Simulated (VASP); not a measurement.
GaP:

```
CELL_PARAMETERS angstrom
1.77556 -3.07536 0.00000
1.77556 3.07536 0.00000
0.00000 0.00000 8.42217
ATOMIC_POSITIONS crystal
Ga 0.00000 0.50000 0.33333
Ga 0.50000 0.00000 0.66667
Ga 0.50000 0.50000 0.00000
P 0.50000 0.00000 0.16667
P 0.00000 0.50000 0.83333
P 0.00000 0.00000 0.50000
```

- Program: VASP 6.6.1
- Task: relaxation of cell and atoms
- Functional: PBE
- Potentials or basis: VASP PAW PBE potentials, release 64 (Ga_d, P)
- Cutoff: 600 eV
- k mesh: 6 × 6 × 2
- Occupations: gaussian, width 0.1 eV
- Spin: no spin polarisation

At the start: pressure 26.7 GPa; volume 15.33 Å³/atom.

Q: Where does the relaxation end?

A: Over 9 steps the energy falls by 256.9 meV/atom and the volume is 18.97 Å³/atom (+23.7 %); space group C222 (No. 21, to 0.05 Å).

The path:
| step | energy change (eV) | largest force (eV/Å) | pressure (GPa) | volume (Å³) |
| --- | --- | --- | --- | --- |
| 1 | 0.0000 | 0.0515 | 26.71 | 91.98 |
| 2 | -1.0450 | 0.0416 | -7.75 | 130.36 |
| 3 | -1.5022 | 0.0447 | -0.22 | 113.70 |
| 4 | -1.5019 | 0.0442 | 0.13 | 113.24 |
| 5 | -1.5322 | 0.0316 | 0.17 | 113.29 |
| 6 | -1.5408 | 0.0547 | 0.21 | 113.31 |
| 7 | -1.5410 | 0.0591 | 0.21 | 113.31 |
| 8 | -1.5410 | 0.0600 | 0.23 | 113.31 |
| 9 | -1.5415 | 0.0222 | -0.10 | 113.81 |

Final structure:
```
CELL_PARAMETERS angstrom
1.93063 -3.37458 0.00000
1.93063 3.37458 0.00000
0.00000 0.00000 8.73417
ATOMIC_POSITIONS crystal
Ga 0.00000 0.50000 0.33297
Ga 0.50000 0.00000 0.66703
Ga 0.50000 0.50000 0.00000
P 0.50000 0.00000 0.16607
P 0.00000 0.50000 0.83393
P 0.00000 0.00000 0.50000
```

Caveat: the k points lie up to 0.36 Å⁻¹ apart in the final cell; the volume moved by over 15 % at a fixed basis, so the end points are rough.

Cost: the PBE cell relaxation behind this (6 atoms in its input) took 10 min of wall time on one MPI rank of Intel Xeon Platinum 8375C (Ice Lake). Command: `mpirun -np 1 vasp_std > vasp.out`. The host was shared, so the time is rough.
